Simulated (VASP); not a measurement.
# WS2 (m.b) in VASP: single point with PBEsol+D4

Aim: the single point of WS2 (m.b) with PBEsol+D4.

Everything below comes from runs of VASP 6.6.1. Logs are shortened: lines on timing, memory, paths and dates and some standing lists are left out, and cuts for length are marked.

### Step 1. The cell of the first run

The cell holds a slab with vacuum, 3 atoms: a = 3.128 Å, b = 3.128 Å, c = 24.460 Å, α = 90.00°, β = 90.00°, γ = 120.00°.

### Step 2. Single point, PBEsol+D4

File INCAR:

```
  PREC = Accurate
  ENCUT = 400
  EDIFF = 1E-6
  ISMEAR = 0
  SIGMA = 0.04
  LREAL = F
  LASPH = T
  NELM = 120
  ALGO = Normal
  ISIF = 2
  LWAVE = F
  LCHARG = F
  LDIPOL = T
  IDIPOL = 3
  DIPOL = 0.5 0.5 0.622
  GGA = PS
  IVDW = 13
  NBANDS = 20
  GGA_COMPAT = F
  NELMDL = -8
```

File KPOINTS:

```
regular mesh
0
Gamma
  12 12 1
```

File POSCAR:

```
WS2
1.0
    3.1279545339      0.0000000000      0.0000000000
   -1.5639772670      2.7088880883      0.0000000000
    0.0000000000      0.0000000000     24.4600000000
S W
2 1
Direct
    0.3333333333      0.6666666667      0.5578250306
    0.3333333333      0.6666666667      0.6862956853
    0.6666666667      0.3333333333      0.6220707620
```

Potentials or basis: VASP PAW PBE potentials, release 64 (S, W_sv).

Command:

```bash
> cat potpaw_PBE.64/S/POTCAR potpaw_PBE.64/W_sv/POTCAR > POTCAR
> mpirun -np 1 vasp_std > vasp.out
```

OUTCAR:

```text
PREC = Accurate
   ENCUT = 400
   EDIFF = 1E-6
   ISMEAR = 0
   LREAL = F
   LASPH = T
   NELM = 120
   ISIF = 2
   GGA = PS
   IVDW = 13
   NELMDL = -8

 ion  position               nearest neighbor table
   1  0.333  0.667  0.558-   3 2.39   3 2.39   3 2.39
   2  0.333  0.667  0.686-   3 2.39   3 2.39   3 2.39
   3  0.667  0.333  0.622-   2 2.39   2 2.39   2 2.39   1 2.39   1 2.39   1 2.39

  LATTYP: Found a hexagonal cell.
 ALAT       =     3.1279545339
 C/A-ratio  =     7.8198067571

  Lattice vectors:

 A1 = (   3.1279545339,   0.0000000000,   0.0000000000)
 A2 = (  -1.5639772670,   2.7088880883,   0.0000000000)
 A3 = (   0.0000000000,   0.0000000000,  24.4600000000)

Analysis of symmetry for initial positions (statically):
=====================================================================
 Subroutine PRICEL returns:
 Original cell was already a primitive cell.

 Routine SETGRP: Setting up the symmetry group for a
 hexagonal supercell.

 Subroutine GETGRP returns: Found  6 space group operations
 (whereof  6 operations were pure point group operations)
 out of a pool of 24 trial point group operations.

The static configuration has the point symmetry C_3v.

Analysis of symmetry for dynamics (positions and initial velocities):
=====================================================================
 Subroutine PRICEL returns:
 Original cell was already a primitive cell.

 Routine SETGRP: Setting up the symmetry group for a
 hexagonal supercell.

 Subroutine GETGRP returns: Found  6 space group operations
 (whereof  6 operations were pure point group operations)
 out of a pool of 24 trial point group operations.

The dynamic configuration has the point symmetry C_3v.

 Subroutine INISYM returns: Found  6 space group operations
 (whereof  6 operations are pure point group operations),
 and found     1 'primitive' translations

----------------------------------------------------------------------------------------

                                     Primitive cell

  volume of cell :     207.2564

  direct lattice vectors                    reciprocal lattice vectors
     3.127954534  0.000000000  0.000000000     0.319697741  0.184577577  0.000000000
    -1.563977267  2.708888088  0.000000000     0.000000000  0.369155154  0.000000000
     0.000000000  0.000000000 24.460000000     0.000000000  0.000000000  0.040883074

  length of vectors
     3.127954534  3.127954534 24.460000000     0.369155154  0.369155154  0.040883074

  position of ions in fractional coordinates (direct lattice)
     0.333333333  0.666666667  0.557825031
     0.333333333  0.666666667  0.686295685
     0.666666667  0.333333333  0.622070762

  ion indices of the primitive-cell ions
   primitive index   ion index
                 1           1
                 2           2
                 3           3

----------------------------------------------------------------------------------------

 KPOINTS: regular mesh

Automatic generation of k-mesh.
 Grid dimensions read from file:
 generate k-points for:   12   12    1

 Generating k-lattice:

  Cartesian coordinates                     Fractional coordinates (reciprocal lattice)
     0.026641478  0.015381465  0.000000000     0.083333333 -0.000000000  0.000000000
     0.000000000  0.030762930  0.000000000     0.000000000  0.083333333  0.000000000
     0.000000000  0.000000000  0.040883074     0.000000000  0.000000000  1.000000000

  Length of vectors
     0.030762930  0.030762930  0.040883074

  Shift w.r.t. Gamma in fractional coordinates (k-lattice)
     0.000000000  0.000000000  0.000000000

 Subroutine IBZKPT returns following result:
 ===========================================

 Found     19 irreducible k-points:

 Following reciprocal coordinates:
            Coordinates               Weight
  0.000000  0.000000  0.000000      1.000000
  0.083333  0.000000  0.000000      6.000000
  0.166667  0.000000  0.000000      6.000000
  0.250000  0.000000  0.000000      6.000000
  0.333333  0.000000  0.000000      6.000000
  0.416667  0.000000  0.000000      6.000000
[... 11 lines left out ...]
  0.333333  0.250000  0.000000     12.000000
  0.333333  0.333333  0.000000      2.000000
   k-points           NKPTS =     19   k-points in BZ     NKDIM =     19   number of bands    NBANDS=     20
   number of dos      NEDOS =    301   number of ions     NIONS =      3
   total plane-waves  NPLWV =  64000
   dimension x,y,z NGX =    20 NGY =   20 NGZ =  160
   dimension x,y,z NGXF=    40 NGYF=   40 NGZF=  320
   ions per type =               2   1
   NGX,Y,Z   is equivalent  to a cutoff of  10.63, 10.63, 10.87 a.u.
   NGXF,Y,Z  is equivalent  to a cutoff of  21.26, 21.26, 21.75 a.u.
 SYSTEM =  unknown system
   PREC   = accura    normal or accurate (medium, high low for compatibility)
   ISTART =      0    job   : 0-new  1-cont  2-samecut
   ICHARG =      2    charge: 1-file 2-atom 10-const
   ISPIN  =      1    spin polarized calculation?
   LNONCOLLINEAR =      F non collinear calculations
   LSORBIT =      F    spin-orbit coupling
   LASPH  =      T    aspherical Exc in radial PAW
   ENCUT  =  400.0 eV  29.40 Ry    5.42 a.u.   5.10  5.10 39.89*2*pi/ulx,y,z
   NELM   =    120;   NELMIN=  2; NELMDL= -8     # of ELM steps
   EDIFF  = 0.1E-05   stopping-criterion for ELM
   LREAL  =      F    real-space projection
   EDIFFG = 0.1E-04   stopping-criterion for IOM
   NSW    =      0    number of steps for IOM
   IBRION =     -1    ionic relax: 0-MD 1-quasi-New 2-CG
   NFREE  =      0    steps in history (QN), initial steepest desc. (CG)
   ISIF   =      2    stress and relaxation
   ISYM   =      2    0-nonsym 1-usesym 2-fastsym
   POTIM  = 0.5000    time-step for ionic-motion
   TEBEG  =    0.0;   TEEND  =   0.0 temperature during run
   PSTRESS=    0.0 pullay stress
   NELECT =      26.0000    total number of electrons
   NUPDOWN=      -1.0000    fix difference up-down
   EMIN   =  10.00;   EMAX   =-10.00  energy-range for DOS
   EFERMI =   0.00;   METHOD = LEGACY
   ISMEAR =     0;   SIGMA  =   0.04  broadening in eV -4-tet -1-fermi 0-gaus
   EFERMI_NEDOS =   21; number of points for ismear=-14 and -15
   IALGO  =     38    algorithm
   IMIX   =      4    mixing-type and parameters
     AMIX     =   0.40;   BMIX     =  1.00
     AMIX_MAG =   1.60;   BMIX_MAG =  1.00
  volume/ion in A,a.u.               =      69.09       466.21
  Fermi-wavevector in a.u.,A,eV,Ry     =   0.819527  1.548682  9.138007  0.671625
  Thomas-Fermi vector in A             =   1.930348
   LORBIT       =      0    0 simple, 1 ext, 2 COOP (PROOUT), +10 PAW based schemes
   GGA     = PS    functional components
   LHFCALC =     F    Hartree Fock is set to
   AEXX    =    0.0000 exact exchange contribution
   IVDW    =    13    specifies the selected vdW correction
   LEPSILON=     F    determine dielectric tensor
   LRPA    =     F    only Hartree local field effects (RPA)
 non-spin polarized calculation
 Gauss-broadening in eV      SIGMA  =   0.04
  energy-cutoff  :      400.00
  volume of cell :      207.26
 maximum number of plane-waves:      3795
   NGX = 11   NGY = 11   NGZ = 79

 dipolmoment           0.000000      0.000000     -0.000015 electrons x Angstroem

 number of electron      25.9999997 magnetization

 dipolmoment           0.000000      0.000000      0.000015 electrons x Angstroem

 Free energy of the ion-electron system (eV)
  ---------------------------------------------------
  ext. energy  EPLUGINS =         0.00000000
  ---------------------------------------------------
  free energy    TOTEN  =       -25.24383918 eV

  energy without entropy =      -25.24383918  energy(sigma->0) =      -25.24383918

 E-fermi :  -2.3068     XC(G=0):  -3.2275

 val. band max:       -2.4937227122   @ k =   0.3333   0.3333   0.0000
 cond. band min:      -0.4959640854   @ k =   0.1667   0.1667   0.0000
 fundamental gap:      1.9977586268
 Fermi energy:        -2.3067599543

 k-point     1 :       0.0000    0.0000    0.0000
  band No.  band energies     occupation
      1     -76.3774      2.00000
      2     -40.6708      2.00000
      3     -40.4546      2.00000
      4     -40.4546      2.00000
      5     -17.4502      2.00000
      6     -15.7553      2.00000
[... 12 lines left out ...]
     19       2.9025      0.00000
     20       3.1827      0.00000

 k-point     2 :       0.0833    0.0000    0.0000
  band No.  band energies     occupation
      1     -76.3759      2.00000
      2     -40.6658      2.00000
      3     -40.4824      2.00000
      4     -40.4610      2.00000
      5     -17.3263      2.00000
      6     -15.7090      2.00000
[... 12 lines left out ...]
     19       3.0457      0.00000
     20       3.4636      0.00000

 k-point     3 :       0.1667    0.0000    0.0000
  band No.  band energies     occupation
      1     -76.3719      2.00000
      2     -40.6520      2.00000
      3     -40.5577      2.00000
      4     -40.4785      2.00000
      5     -16.9730      2.00000
      6     -15.5775      2.00000
[... 12 lines left out ...]
     19       3.4619      0.00000
     20       3.9400      0.00000

 k-point     4 :       0.2500    0.0000    0.0000
  band No.  band energies     occupation
      1     -76.3665      2.00000
      2     -40.6590      2.00000
      3     -40.6331      2.00000
      4     -40.5023      2.00000
      5     -16.4459      2.00000
      6     -15.3833      2.00000
[... 12 lines left out ...]
     19       4.1034      0.00000
     20       4.5975      0.00000

 k-point     5 :       0.3333    0.0000    0.0000
  band No.  band energies     occupation
      1     -76.3611      2.00000
      2     -40.7587      2.00000
      3     -40.6141      2.00000
      4     -40.5259      2.00000
      5     -15.8442      2.00000
      6     -15.1683      2.00000
[... 12 lines left out ...]
     19       4.7586      0.00000
     20       4.9666      0.00000

 k-point     6 :       0.4167    0.0000    0.0000
  band No.  band energies     occupation
      1     -76.3571      2.00000
      2     -40.8306      2.00000
      3     -40.6002      2.00000
      4     -40.5431      2.00000
      5     -15.3290      2.00000
      6     -14.9940      2.00000
[... 12 lines left out ...]
     19       5.0160      0.00000
     20       5.2360      0.00000

 k-point     7 :       0.5000    0.0000    0.0000
  band No.  band energies     occupation
      1     -76.3557      2.00000
      2     -40.8567      2.00000
      3     -40.5951      2.00000
      4     -40.5494      2.00000
      5     -15.1166      2.00000
      6     -14.9258      2.00000
[... 12 lines left out ...]
     19       5.1344      0.00000
     20       5.4651      0.00000
[... 162 lines left out ...]
 k-point    15 :       0.3333    0.1667    0.0000
  band No.  band energies     occupation
      1     -76.3557      2.00000
      2     -40.8066      2.00000
      3     -40.6018      2.00000
      4     -40.5951      2.00000
      5     -15.1440      2.00000
      6     -14.9031      2.00000
[... 12 lines left out ...]
     19       5.8455      0.00000
     20       6.0439      0.00000

 k-point    16 :       0.4167    0.1667    0.0000
  band No.  band energies     occupation
      1     -76.3544      2.00000
      2     -40.8240      2.00000
      3     -40.6127      2.00000
      4     -40.5907      2.00000
      5     -14.9565      2.00000
      6     -14.8367      2.00000
[... 12 lines left out ...]
     19       6.2410      0.00000
     20       6.8074      0.00000

 k-point    17 :       0.2500    0.2500    0.0000
  band No.  band energies     occupation
      1     -76.3557      2.00000
      2     -40.7828      2.00000
      3     -40.6263      2.00000
      4     -40.5951      2.00000
      5     -15.1530      2.00000
      6     -14.8955      2.00000
[... 12 lines left out ...]
     19       5.6424      0.00000
     20       6.0763      0.00000

 k-point    18 :       0.3333    0.2500    0.0000
  band No.  band energies     occupation
      1     -76.3537      2.00000
      2     -40.7875      2.00000
      3     -40.6669      2.00000
      4     -40.5881      2.00000
      5     -14.8639      2.00000
      6     -14.7817      2.00000
[... 12 lines left out ...]
     19       5.3733      0.00000
     20       6.7083      0.00000

 k-point    19 :       0.3333    0.3333    0.0000
  band No.  band energies     occupation
      1     -76.3529      2.00000
      2     -40.7552      2.00000
      3     -40.7160      2.00000
      4     -40.5856      2.00000
      5     -14.7585      2.00000
      6     -14.7329      2.00000
[... 12 lines left out ...]
     19       4.7586      0.00000
     20       6.8870      0.00000

------------------------ aborting loop because EDIFF is reached ----------------------------------------

 vacuum level on the upper side and lower side of the slab       (xc-potential included)        -0.008        -0.008

  DFT-D4 for vdW energy calculation

  Edisp (eV):   -0.52611

  FORCE on cell =-STRESS in cart. coord.  units (eV):
  Direction    XX          YY          ZZ          XY          YZ          ZX
  --------------------------------------------------------------------------------------
  -------------------------------------------------------------------------------------
  Total       0.12956     0.12956     0.05278    -0.00000     0.00000    -0.00000
  in kB       1.00154     1.00154     0.40799    -0.00000     0.00000    -0.00000
  external pressure =        0.80 kB  Pullay stress =        0.00 kB

 VOLUME and BASIS-vectors are now :
 -----------------------------------------------------------------------------
  energy-cutoff  :      400.00
  volume of cell :      207.26
      direct lattice vectors                 reciprocal lattice vectors
     3.127954534  0.000000000  0.000000000     0.319697741  0.184577577  0.000000000
    -1.563977267  2.708888088  0.000000000     0.000000000  0.369155154  0.000000000
     0.000000000  0.000000000 24.460000000     0.000000000  0.000000000  0.040883074

 POSITION                                       TOTAL-FORCE (eV/Angst)
 -----------------------------------------------------------------------------------
     -0.00000      1.80593     13.64440         0.000000     -0.000000     -0.018285
     -0.00000      1.80593     16.78679        -0.000000      0.000000      0.027082
      1.56398      0.90296     15.21585         0.000000      0.000000     -0.008797
 -----------------------------------------------------------------------------------
    total drift:                               -0.000000      0.000000      0.000251

  FREE ENERGIE OF THE ION-ELECTRON SYSTEM (eV)
  ---------------------------------------------------
  free  energy   TOTEN  =       -25.7699496154 eV

  energy  without entropy=      -25.7699496154  energy(sigma->0) =      -25.76994962

 vacuum level on the upper side and lower side of the slab         3.183         3.182
```

Wall time 76 s (1 thread of Intel Xeon Platinum 8488C (Sapphire Rapids), shared host); peak memory 0.25 GiB.

Results:

```yaml
Free_energy: -25.7699 eV
Largest_force: 0.027 eV/Å
Band_gap_on_the_k_mesh: 2.00 eV, indirect (least direct gap 2.02 eV)
Dispersion_energy_per_atom: -0.175 eV
```

Forces in eV/Å, atoms in the order of the input:
```
S    0.000  0.000 -0.018
S    0.000  0.000  0.027
W    0.000  0.000 -0.009
```

Levels at points of the mesh, in eV from the valence-band top:
```tsv
k point	band 9	band 10	band 11	band 12	band 13	band 14	band 15	band 16	band 17	band 18
(0.00, 0.00, 0.00)	-2.83	-2.26	-1.53	-1.53	-0.20	3.04	3.04	3.20	3.20	5.15
(0.50, 0.00, 0.00)	-4.56	-3.44	-2.25	-1.14	-0.98	3.09	3.47	4.10	4.89	5.23
```

Caveat: the PAW data sets were made with another functional, which shifts forces and pressure a little; spin-orbit coupling is left out, which moves the levels of the heavy elements.
